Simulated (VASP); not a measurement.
Here is a VASP 6.6.1 calculation.

File INCAR:

```
ALGO = Normal ; EDIFF = 1E-8
ENCUT = 600 ; GGA = PE
IBRION = 6 ; ISIF = 3
ISMEAR = -1 ; LASPH = T
LCHARG = F ; LREAL = F
LWAVE = F ; NBANDS = 16
NELM = 100 ; NFREE = 2
NSW = 1 ; POTIM = 0.015
PREC = Accurate ; SIGMA = 0.05
```

The input KPOINTS:

```
k-points
0
Gamma
  5 5 5
```

File POSCAR:

```
HgTe
1.0
    0.0000000000      3.1800000000      3.1800000000
    3.1800000000      0.0000000000      3.1800000000
    3.1800000000      3.1800000000      0.0000000000
Hg Te
1 1
Direct
    0.0000000000      0.0000000000      0.0000000000
    0.5000000000      0.5000000000      0.5000000000
```

Potentials or basis: VASP PAW PBE potentials, release 64 (Hg, Te).

The run is started by

```bash
$ cat potpaw_PBE.64/Hg/POTCAR potpaw_PBE.64/Te/POTCAR > POTCAR
$ mpirun -np 1 vasp_std > vasp.out
```

Q: What does it give for the elastic constants C11, C12, C44?

A: 32, 24, 11 GPa.

Q: Estimate the Voigt bulk modulus.

A: 26 GPa.

Q: Estimate the highest phonon frequency at Γ, LO-TO splitting left out.

A: 46 cm⁻¹.

Phonon frequencies in cm⁻¹ (negative: imaginary):
```tsv
q point	frequencies
(0.000, 0.000, 0.000)	0 0 0 46 46 46
```

Note on the elastic constants: the cell is under a tension of 3.5 GPa (a pressure of −3.5 GPa), the mean of the first three numbers on OUTCAR's first "in kB" line. By the convention of its IBRION = 6 tables, VASP leaves the pressure out of the nine constants of the upper-left block (C11, C12, …, C33). The slopes of stress against strain, which give the moduli and decide stability, include it. So 3.5 GPa was taken from those nine, and the others, such as C44, are unchanged. That makes C11 32 GPa in place of 35, and the Voigt bulk modulus 26 GPa in place of 30.

Caveat: the cell is under stress, which shifts elastic constants.

Time and hardware: the PBE elastic-constant run behind this (2 atoms in its input) took 2.8 min on one MPI rank of Intel Xeon 6975P-C (Granite Rapids). The host was shared, so the time is rough.
